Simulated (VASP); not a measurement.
# MnB6 (P1) in VASP: further runs

MnB6 is run at these levels: PBE; tasks: relaxation of cell and atoms.

Program: VASP 6.6.1. These are calculated values, not measurements. Logs are shortened: lines on timing, memory, paths and dates and some standing lists are left out, and cuts for length are marked.

### Step 1. The cell of the first run

The typed cell holds 7 atoms: a = 3.562 Å, b = 3.867 Å, c = 3.888 Å, α = 97.69°, β = 90.72°, γ = 91.73°.

### Step 2. Relaxation of cell and atoms, PBE

INCAR

```
SYSTEM = MnB6
  PREC = Accurate
  ENCUT = 600
  EDIFF = 1E-6
  ISMEAR = 0
  SIGMA = 0.2
  LREAL = .FALSE.
  LASPH = .TRUE.
  NELM = 80
  ALGO = Normal
  ISIF = 3
  LWAVE = .FALSE.
  LCHARG = .FALSE.
  GGA = PE
  IBRION = 2
  NSW = 80
  EDIFFG = -0.025
```

KPOINTS

```
Automatic mesh
0
G
  6 6 6
  0 0 0
```

POSCAR

```
MnB6
1.0
   -0.0582044449      0.0209624968      3.5609662258
    2.5432063107     -2.9124756914     -0.0577927044
    2.5596887036      2.9268102940     -0.0239441910
Mn B
1 6
Direct
   -0.0159886415      0.0335068976     -0.0058696481
    0.2347114003      0.4866506212      0.0158185728
    0.7134308441     -0.0208182699      0.4898404260
    0.6841169313      0.4667763118     -0.0359895733
    0.3153163369      0.0403046297      0.4924478637
    0.5831833163      0.7709515203      0.8470846990
    0.4852298127      0.2226282892      0.1966676599
```

Potentials or basis: VASP PAW PBE potentials, release 64 (Mn_pv, B).

Launch:

```console
$ cat potpaw_PBE.64/Mn_pv/POTCAR potpaw_PBE.64/B/POTCAR > POTCAR
$ mpirun -np 1 vasp_std > vasp.out
```

OUTCAR:

```text
SYSTEM = MnB6
   PREC = Accurate
   ENCUT = 600
   EDIFF = 1E-6
   ISMEAR = 0
   LREAL = .FALSE.
   LASPH = .TRUE.
   NELM = 80
   ISIF = 3
   GGA = PE
   IBRION = 2
   NSW = 80
   EDIFFG = -0.025

 ion  position               nearest neighbor table
   1  0.984  0.034  0.994-   6 1.77   2 1.93   7 2.02   4 2.03   7 2.07   3 2.16   3 2.20   5 2.25
                             5 2.30   2 2.33   4 2.40   6 2.43
   2  0.235  0.487  0.016-   7 1.60   4 1.62   6 1.82   1 1.93   4 1.97   1 2.33
   3  0.713  0.979  0.490-   5 1.44   6 1.76   7 1.78   5 2.15   1 2.16   1 2.20
   4  0.684  0.467  0.964-   6 1.37   7 1.55   2 1.62   2 1.97   1 2.03   1 2.40
   5  0.315  0.040  0.492-   3 1.44   7 1.55   6 2.08   3 2.15   1 2.25   1 2.30
   6  0.583  0.771  0.847-   4 1.37   3 1.76   1 1.77   2 1.82   5 2.08   7 2.11   1 2.43
   7  0.485  0.223  0.197-   5 1.55   4 1.55   2 1.60   3 1.78   1 2.02   1 2.07   6 2.11

  LATTYP: Found a triclinic cell.
 ALAT       =     3.8882898658
 B/A-ratio  =     1.3476291058
 C/A-ratio  =     1.6246580851
 COS(alpha) =     0.0001978851
 COS(beta)  =     0.5405975319
 COS(gamma) =     0.7335580208

  Lattice vectors:

 A1 = (   2.5596887036,   2.9268102940,  -0.0239441910)
 A2 = (   2.5014842587,   2.9477727908,   3.5370220348)
 A3 = (   5.1610994592,  -0.0066278942,  -3.6427031212)

Analysis of symmetry for initial positions (statically):
=====================================================================
 Subroutine PRICEL returns:
 Original cell was already a primitive cell.

 Routine SETGRP: Setting up the symmetry group for a
 triclinic supercell.

 Subroutine GETGRP returns: Found  1 space group operations
 (whereof  1 operations were pure point group operations)
 out of a pool of  2 trial point group operations.

The static configuration has the point symmetry C_1 .

Analysis of symmetry for dynamics (positions and initial velocities):
=====================================================================
 Subroutine PRICEL returns:
 Original cell was already a primitive cell.

 Routine SETGRP: Setting up the symmetry group for a
 triclinic supercell.

 Subroutine GETGRP returns: Found  1 space group operations
 (whereof  1 operations were pure point group operations)
 out of a pool of  2 trial point group operations.

The dynamic configuration has the point symmetry C_1 .

 Subroutine INISYM returns: Found  1 space group operations
 (whereof  1 operations are pure point group operations),
 and found     1 'primitive' translations

----------------------------------------------------------------------------------------

                                     Primitive cell

  volume of cell :      53.0374

  direct lattice vectors                    reciprocal lattice vectors
    -0.058204445  0.020962497  3.560966226     0.004504091 -0.001641037  0.280905938
     2.543206311 -2.912475691 -0.057792704     0.196517542 -0.171833002  0.004223641
     2.559688704  2.926810294 -0.023944191     0.195522801  0.170689217  0.002191041

  length of vectors
     3.561503565  3.867008274  3.888289866     0.280946838  0.261081528  0.259554956

  position of ions in fractional coordinates (direct lattice)
     0.984011358  0.033506898  0.994130352
     0.234711400  0.486650621  0.015818573
     0.713430844  0.979181730  0.489840426
     0.684116931  0.466776312  0.964010427
     0.315316337  0.040304630  0.492447864
     0.583183316  0.770951520  0.847084699
     0.485229813  0.222628289  0.196667660

  ion indices of the primitive-cell ions
   primitive index   ion index
                 1           1
                 2           2
                 3           3
                 4           4
                 5           5
                 6           6
                 7           7

----------------------------------------------------------------------------------------

 KPOINTS: Automatic mesh

Automatic generation of k-mesh.
 Grid dimensions read from file:
 generate k-points for:    6    6    6

 Generating k-lattice:

  Cartesian coordinates                     Fractional coordinates (reciprocal lattice)
     0.000750682 -0.000273506  0.046817656     0.166666667 -0.000000000 -0.000000000
     0.032752924 -0.028638834  0.000703940     0.000000000  0.166666667 -0.000000000
     0.032587134  0.028448203  0.000365174     0.000000000  0.000000000  0.166666667

  Length of vectors
     0.046824473  0.043513588  0.043259159

  Shift w.r.t. Gamma in fractional coordinates (k-lattice)
     0.000000000  0.000000000  0.000000000

 Subroutine IBZKPT returns following result:
 ===========================================

 Found    112 irreducible k-points:

 Following reciprocal coordinates:
            Coordinates               Weight
  0.000000  0.000000  0.000000      1.000000
  0.166667  0.000000 -0.000000      2.000000
  0.333333  0.000000 -0.000000      2.000000
  0.500000  0.000000 -0.000000      1.000000
  0.000000  0.166667 -0.000000      2.000000
  0.166667  0.166667 -0.000000      2.000000
[... 16 lines left out ...]
  0.333333  0.000000  0.166667      2.000000
  0.500000 -0.000000  0.166667      2.000000
 [... further k-points ...]
   k-points           NKPTS =    112   k-points in BZ     NKDIM =    112   number of bands    NBANDS=     19
   number of dos      NEDOS =    301   number of ions     NIONS =      7
   total plane-waves  NPLWV =  28672
   dimension x,y,z NGX =    28 NGY =   32 NGZ =   32
   dimension x,y,z NGXF=    56 NGYF=   64 NGZF=   64
   ions per type =               1   6
   NGX,Y,Z   is equivalent  to a cutoff of  13.07, 13.76, 13.68 a.u.
   NGXF,Y,Z  is equivalent  to a cutoff of  26.14, 27.51, 27.36 a.u.
 SYSTEM =  MnB6
   PREC   = accura    normal or accurate (medium, high low for compatibility)
   ISTART =      0    job   : 0-new  1-cont  2-samecut
   ICHARG =      2    charge: 1-file 2-atom 10-const
   ISPIN  =      1    spin polarized calculation?
   LNONCOLLINEAR =      F non collinear calculations
   LSORBIT =      F    spin-orbit coupling
   LASPH  =      T    aspherical Exc in radial PAW
   ENCUT  =  600.0 eV  44.10 Ry    6.64 a.u.   7.11  7.72  7.77*2*pi/ulx,y,z
   NELM   =     80;   NELMIN=  2; NELMDL= -5     # of ELM steps
   EDIFF  = 0.1E-05   stopping-criterion for ELM
   LREAL  =      F    real-space projection
   EDIFFG = -.3E-01   stopping-criterion for IOM
   NSW    =     80    number of steps for IOM
   IBRION =      2    ionic relax: 0-MD 1-quasi-New 2-CG
   NFREE  =      1    steps in history (QN), initial steepest desc. (CG)
   ISIF   =      3    stress and relaxation
   ISYM   =      2    0-nonsym 1-usesym 2-fastsym
   POTIM  = 0.5000    time-step for ionic-motion
   TEBEG  =    0.0;   TEEND  =   0.0 temperature during run
   PSTRESS=    0.0 pullay stress
   NELECT =      31.0000    total number of electrons
   NUPDOWN=      -1.0000    fix difference up-down
   EMIN   =  10.00;   EMAX   =-10.00  energy-range for DOS
   EFERMI =   0.00;   METHOD = LEGACY
   ISMEAR =     0;   SIGMA  =   0.20  broadening in eV -4-tet -1-fermi 0-gaus
   EFERMI_NEDOS =   21; number of points for ismear=-14 and -15
   IALGO  =     38    algorithm
   IMIX   =      4    mixing-type and parameters
     AMIX     =   0.40;   BMIX     =  1.00
     AMIX_MAG =   1.60;   BMIX_MAG =  1.00
  volume/ion in A,a.u.               =       7.58        51.13
  Fermi-wavevector in a.u.,A,eV,Ry     =   1.368783  2.586626 25.491439  1.873568
  Thomas-Fermi vector in A             =   2.494717
   LORBIT       =      0    0 simple, 1 ext, 2 COOP (PROOUT), +10 PAW based schemes
   GGA     = PE    functional components
   LHFCALC =     F    Hartree Fock is set to
   AEXX    =    0.0000 exact exchange contribution
   IVDW    =     0    specifies the selected vdW correction
   LEPSILON=     F    determine dielectric tensor
   LRPA    =     F    only Hartree local field effects (RPA)
 conjugate gradient relaxation of ions
 non-spin polarized calculation
 Gauss-broadening in eV      SIGMA  =   0.20
  energy-cutoff  :      600.00
  volume of cell :       53.04
 maximum number of plane-waves:      1794
   NGX = 15   NGY = 15   NGZ = 15

--------------------------------------- Ionic step        1  -------------------------------------------

 number of electron      31.0000006 magnetization

 Free energy of the ion-electron system (eV)
  ---------------------------------------------------
  ext. energy  EPLUGINS =         0.00000000
  ---------------------------------------------------
  free energy    TOTEN  =       -44.23305609 eV

  energy without entropy =      -44.19899263  energy(sigma->0) =      -44.21602436

------------------------ aborting loop because EDIFF is reached ----------------------------------------

  FORCE on cell =-STRESS in cart. coord.  units (eV):
  Direction    XX          YY          ZZ          XY          YZ          ZX
  --------------------------------------------------------------------------------------
  -------------------------------------------------------------------------------------
  Total        4.3454820     15.6280222     17.8876907     -5.4532588      0.4930379      2.1746221
  in kB      131.2703126    472.0984580    540.3595609   -164.7345423     14.8939152     65.6919818
  external PRESSURE =     381.2427771 kB  Pullay stress =       0.0000000 kB
[... 104 lines left out ...]
  FREE ENERGIE OF THE ION-ELECTRON SYSTEM (eV)
  ---------------------------------------------------
  free  energy   TOTEN  =       -48.1032843216 eV

  energy  without entropy=      -48.0727557853  energy(sigma->0) =      -48.08802005

[... ionic steps 4 to 57 ...]

--------------------------------------- Ionic step       58  -------------------------------------------

 number of electron      31.0000003 magnetization

------------------------ aborting loop because EDIFF is reached ----------------------------------------
[... 77 lines left out ...]
--------------------------------------- Ionic step       60  -------------------------------------------

 number of electron      31.0000004 magnetization

 Free energy of the ion-electron system (eV)
  ---------------------------------------------------
  ext. energy  EPLUGINS =         0.00000000
  ---------------------------------------------------
  free energy    TOTEN  =       -49.68012806 eV

  energy without entropy =      -49.64692811  energy(sigma->0) =      -49.66352808

 E-fermi :   7.7417     XC(G=0): -12.3314

 val. band max:        7.7176822580   @ k =   0.3333  -0.3333   0.1667
 cond. band min:       7.7576649165   @ k =   0.5000  -0.3333   0.3333
 fundamental gap:      0.0399826585
 Fermi energy:         7.7416529941

 k-point     1 :       0.0000    0.0000    0.0000
  band No.  band energies     occupation
      1     -40.6873      2.00000
      2     -40.5311      2.00000
      3     -40.2985      2.00000
      4      -7.4635      2.00000
      5      -1.5767      2.00000
      6       0.2412      2.00000
[... 505 lines left out ...]
      6      -1.3245      2.00000
[... 11 lines left out ...]
     18       9.5783      0.00000
     19      10.4495      0.00000

 [... further k-points ...]
[... 5 lines left out ...]
  --------------------------------------------------------------------------------------
  -------------------------------------------------------------------------------------
  Total       -0.0119120      0.0101007      0.0182518      0.0122022      0.0294353      0.0017189
  in kB       -0.3669297      0.3111345      0.5622185      0.3758703      0.9067078      0.0529487
  external PRESSURE =       0.1688078 kB  Pullay stress =       0.0000000 kB
[... 22 lines left out ...]
  FREE ENERGIE OF THE ION-ELECTRON SYSTEM (eV)
  ---------------------------------------------------
  free  energy   TOTEN  =       -49.6801280603 eV

  energy  without entropy=      -49.6469281094  energy(sigma->0) =      -49.66352808

 reached required accuracy - stopping structural energy minimisation
```

Wall time 31 min (1 thread of AMD EPYC 9R45 (Zen 5), shared host); peak memory 0.26 GiB.

Results:

```
Free energy                           : -49.6801 eV
Relaxed volume                        : 7.43 Å³/atom
Relaxed cell                          : a = 3.602 Å, b = 3.835 Å, c = 3.834 Å, α = 100.84°, β = 89.60°, γ = 90.41°
Space group after relaxing (to 0.1 Å) : C2/m (No. 12)
Energy gained by relaxing             : 778.2 meV/atom
Ionic steps                           : 60
Pressure after relaxing               : 0.0 GPa
Largest force after relaxing          : 0.025 eV/Å
Band gap on the k mesh                : zero (an odd number of electrons rules out a gap without spin polarisation)
```

Forces in eV/Å, atoms in the order of the input:
```
Mn  -0.001 -0.012 -0.021
B    0.004  0.004 -0.003
B    0.003  0.004 -0.013
B   -0.012 -0.002  0.017
B    0.003  0.014 -0.011
B   -0.010  0.000  0.015
B    0.013 -0.008  0.016
```

The path:
```
step  energy change (eV)  largest force (eV/Å)  pressure (GPa)  volume (Å³)
   1              0.0000               13.3436           38.12        53.04
   3             -3.8702                4.0277          -15.49        58.66
   5             -3.9730                3.8392          -10.03        57.39
   7             -4.8732                1.5869           -4.59        54.98
   9             -5.0579                0.7484            3.45        53.32
  11             -5.1310                0.4754           -0.91        54.03
  13             -5.1577                0.3056           -0.44        53.89
  15             -5.1665                0.1424            0.54        53.70
  17             -5.1696                0.1008           -0.27        53.83
  19             -5.1705                0.0897            0.14        53.75
  21             -5.1714                0.0855            0.07        53.74
  23             -5.1735                0.1346           -0.32        53.79
  25             -5.1742                0.2270           -0.74        53.84
  27             -5.1752                0.2508           -0.75        53.83
  29             -5.1803                0.3600           -0.85        53.78
  31             -5.2035                0.7989           -1.45        53.58
  33             -5.2040                0.8183           -1.48        53.57
  35             -5.2046                0.8671           -1.51        53.54
  37             -5.2074                0.9137           -1.50        53.49
  39             -5.2080                0.9413           -1.49        53.46
  41             -5.2167                0.9109           -1.42        53.41
  43             -5.2500                0.7939           -0.80        53.17
  45             -5.2582                1.4456            2.78        52.23
  47             -5.3100                0.6523            0.50        52.61
  49             -5.3585                0.8544            0.82        52.08
  51             -5.4006                0.5756            0.10        52.25
  53             -5.4342                0.2361           -0.46        52.22
  55             -5.4419                0.1519            0.19        52.07
  57             -5.4452                0.1260           -0.03        52.08
  59             -5.4468                0.0751           -0.18        52.07
  60             -5.4471                0.0247            0.02        52.01
```

Final structure:
```
CELL_PARAMETERS angstrom
0.00016 0.01783 3.60184
2.44417 -2.95496 -0.01303
2.44232 2.95562 0.01225
ATOMIC_POSITIONS crystal
Mn 0.00010 0.99996 0.00010
B 0.24699 0.53755 0.07770
B 0.75338 0.07790 0.53755
B 0.75260 0.46245 0.92243
B 0.24726 0.92226 0.46223
B 0.49982 0.78628 0.78623
B 0.49985 0.21360 0.21376
```

Caveat: the run has no spin polarisation.

(Continued in part 2 of 2.)
